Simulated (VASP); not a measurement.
Crystal: SmTa3Cl2.

```
Sm Ta Cl
1.0
     3.60505    0.00000    0.00000
     0.00000    3.60505    0.00000
     0.00000    0.00000    9.01100
Sm Ta Cl
1 3 2
Cartesian
  1.8025 1.8025 1.5153
  0.0000 0.0000 6.0072
  0.0000 0.0000 3.0341
  1.8025 1.8025 7.5313
  0.0000 0.0000 8.9027
  1.8025 1.8025 4.5480
```

The cell was generated, and may not be a known phase.

| Quantity | Value |
| --- | --- |
| Program | VASP 6.6.1 |
| Task | relaxation of cell and atoms |
| Functional | PBE |
| Potentials or basis | VASP PAW PBE potentials, release 64 (Sm_3, Ta_pv, Cl), 4f in core |
| Cutoff | 500 eV |
| k mesh | 5 × 5 × 2 |
| Occupations | gaussian, width 0.2 eV |
| Spin | no spin polarisation |

At the start: pressure 3.6 GPa; volume 19.52 Å³/atom.

How do energy, volume and symmetry change on relaxing?

Over 32 steps the energy falls by 594.4 meV/atom and the volume is 22.77 Å³/atom (+16.7 %); space group P4mm (No. 99, to 0.1 Å) before and after.

The path:
| step | energy change (eV) | largest force (eV/Å) | pressure (GPa) | volume (Å³) |
| --- | --- | --- | --- | --- |
| 1 | 0.0000 | 3.2021 | 3.61 | 117.11 |
| 2 | -1.4771 | 2.2064 | -2.67 | 124.40 |
| 3 | -2.1919 | 1.1039 | -6.61 | 131.39 |
| 4 | -1.8690 | 1.6915 | -6.55 | 144.37 |
| 5 | -2.3422 | 0.7491 | -7.41 | 136.03 |
| 6 | -1.7812 | 4.6441 | 15.73 | 116.27 |
| 7 | -2.6793 | 1.5726 | -0.73 | 127.90 |
| 8 | -2.9392 | 0.8650 | 0.67 | 124.12 |
| 9 | -2.9551 | 0.9287 | 1.16 | 123.13 |
| 10 | -2.9568 | 1.1085 | 2.17 | 121.15 |
| 11 | -3.1664 | 1.3382 | -0.81 | 125.08 |
| 12 | -3.1930 | 1.6451 | -1.76 | 126.60 |
| 13 | -3.3399 | 0.7870 | 1.60 | 125.67 |
| 14 | -3.3441 | 0.7898 | 2.31 | 125.49 |
| 15 | -3.4179 | 0.6948 | 0.87 | 129.34 |
| 16 | -3.4350 | 0.6377 | -0.04 | 132.25 |
| 17 | -3.4684 | 0.4325 | -0.57 | 132.73 |
| 18 | -3.4958 | 0.3866 | -1.54 | 133.74 |
| 19 | -3.5112 | 0.2773 | -0.35 | 132.44 |
| 20 | -3.5128 | 0.2820 | 0.18 | 131.89 |
| 21 | -3.5171 | 0.2339 | 0.23 | 131.97 |
| 22 | -3.5272 | 0.1566 | 0.41 | 132.22 |
| 23 | -3.5342 | 0.2473 | 0.79 | 132.71 |
| 24 | -3.5377 | 0.2565 | 0.41 | 133.31 |
| 25 | -3.5403 | 0.2792 | -0.46 | 134.76 |
| 26 | -3.5446 | 0.2468 | -0.44 | 135.01 |
| 27 | -3.5543 | 0.1627 | -0.39 | 135.74 |
| 28 | -3.5590 | 0.2336 | -0.21 | 137.19 |
| 29 | -3.5597 | 0.1583 | -0.27 | 136.76 |
| 30 | -3.5635 | 0.1309 | 0.28 | 136.30 |
| 31 | -3.5638 | 0.1645 | 0.47 | 136.14 |
| 32 | -3.5662 | 0.0338 | 0.10 | 136.64 |

Final structure:
```
Sm Ta Cl
1.0
     3.17615    0.00000    0.00000
     0.00000    3.17615    0.00000
     0.00000    0.00000   13.54481
Sm Ta Cl
1 3 2
Direct
  0.50000 0.50000 0.17052
  0.00000 0.00000 0.68794
  0.00000 0.00000 0.34905
  0.50000 0.50000 0.80180
  0.00000 0.00000 0.03017
  0.50000 0.50000 0.46052
```

Caveat: the volume moved by over 15 % at a fixed basis, so the end points are rough; the run has no spin polarisation; the relaxation stopped at a loose force limit of 0.08 eV/Å, so its end isn't a converged minimum.

Cost: the PBE cell relaxation behind this (6 atoms in its input) needed 13 min of wall time on one MPI rank of Intel Xeon Platinum 8559C (Emerald Rapids). Command: `mpirun -np 1 vasp_std > vasp.out`. The host was shared with other jobs, which can slow a run.
